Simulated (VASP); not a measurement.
Wanted: the native input for a VASP 6.6.1 run.

```yaml
Task: single point
Functional: PBE
Potentials_or_basis: VASP PAW PBE potentials, release 64 (In_d, Cu, O)
Cutoff: 600 eV
k_mesh: 10 × 8 × 6
Occupations: gaussian, width 0.1 eV
Spin: no spin polarisation
Dipole_correction: no
Further_INCAR_settings: ALGO = Normal; EDIFF = 1e-06; NBANDS = 39
```

The structure of InCuO lies in POSCAR:

```
InCuO
1.0
    3.4246069562      0.0000000000      0.0000000000
    0.0000000000      4.1250807835      0.0000000000
    0.0000000000      0.0000000000      6.3540652091
In Cu O
2 2 2
Direct
    0.0000000000      0.5000000000      0.1712511978
    0.5000000000      0.0000000000      0.8287488022
    0.5000000000      0.5000000000      0.5097324563
    0.0000000000      0.0000000000      0.4902675437
    0.5000000000      0.5000000000      0.9551741344
    0.0000000000      0.0000000000      0.0448258656
```

The cell was generated, and may not be a known phase.

One way to write it, as run:

INCAR

```
PREC = Accurate ; ENCUT = 600
EDIFF = 1E-6 ; ISMEAR = 0
SIGMA = 0.1 ; LREAL = F
LASPH = T ; NELM = 120
ALGO = Normal ; ISIF = 2
LWAVE = F ; LCHARG = F
GGA = PE ; NBANDS = 39
GGA_COMPAT = F
```

KPOINTS

```
regular mesh
0
Gamma
  10 8 6
```

Potentials or basis: VASP PAW PBE potentials, release 64 (In_d, Cu, O).

Command:

```bash
$ cat potpaw_PBE.64/In_d/POTCAR potpaw_PBE.64/Cu/POTCAR potpaw_PBE.64/O/POTCAR > POTCAR
$ mpirun -np 1 vasp_std > vasp.out
```

Results of the run:

| Item | Value |
| --- | --- |
| Pressure | 0.4 GPa |
| Largest force | 0.041 eV/Å |
| Band gap on the k mesh | zero (bands 30 and 31 overlap by 0.51 eV) |

Caveat: spin-orbit coupling is left out, which moves the levels of the heavy elements.

It took 15 min on 1 thread of Oxide Virtual Turin-like Processor, with other jobs on the host, peak memory 0.52 GiB.
